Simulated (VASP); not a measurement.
Set up this calculation in VASP 6.6.1, as the native input.

```yaml
Task: single point
Functional: PBEsol
Potentials_or_basis: VASP PAW PBE potentials, release 64 (Y_sv, Be, Cl)
Cutoff: 520 eV
k_mesh: 4 × 4 × 4
Occupations: fermi-dirac, width 0.05 eV
Spin: no spin polarisation
Dipole_correction: no
Further_INCAR_settings: ALGO = Normal; EDIFF = 1e-06; NBANDS = 33
```

The structure of YBeCl5 lies in POSCAR:

```
YBeCl5
1.0
    5.0064142007     -0.9654161460      0.3089585914
   -0.9906604073      6.8803976138     -1.5987714514
    0.4218824451     -2.1527823843      6.4105103357
Y Be Cl
1 1 5
Direct
    0.1548774554      0.0193953669      0.5330642021
    0.1535896983      0.3099376943      0.1147138190
   -0.1246721673      0.0174017522     -0.1000179182
    0.6555497382     -0.0433152851      0.4086020372
    0.4291994507      0.3909307754      0.8989934369
    0.3304106455      0.2514933981      0.3142715824
   -0.0193446843      0.5693674702      0.3271661020
```

These files were run (other wordings do the same):

INCAR

```
PREC     = Accurate       # precision mode
ENCUT    = 520            # plane-wave cutoff, eV
EDIFF    = 1E-6           # SCF threshold, eV
ISMEAR   = -1             # smearing method
SIGMA    = 0.05           # smearing width, eV
LREAL    = False          # projectors in reciprocal space
LASPH    = True           # aspherical terms in the spheres
NELM     = 80             # most SCF steps
ALGO     = Normal         # electronic algorithm
ISIF     = 2              # what is computed and relaxed
LWAVE    = False          # write WAVECAR
LCHARG   = False          # write CHGCAR
GGA      = PS             # functional
NBANDS   = 33             # bands
```

KPOINTS

```
Automatic mesh
0
Gamma
  4 4 4
```

Potentials or basis: VASP PAW PBE potentials, release 64 (Y_sv, Be, Cl).

Launch:

```bash
$ cat potpaw_PBE.64/Y_sv/POTCAR potpaw_PBE.64/Be/POTCAR potpaw_PBE.64/Cl/POTCAR > POTCAR
$ mpirun -np 1 vasp_std > vasp.out
```

Results of the run:

```
Pressure               : 0.0 GPa
Largest force          : 0.018 eV/Å
Band gap on the k mesh : 4.21 eV (least direct gap 4.32 eV)
```

Caveat: the PAW data sets were made with another functional, which shifts forces and pressure a little.

It took 3.2 min on 1 thread of Intel(R) Xeon(R) 6975P-C (Granite Rapids), on a shared host, peak memory 0.45 GiB.
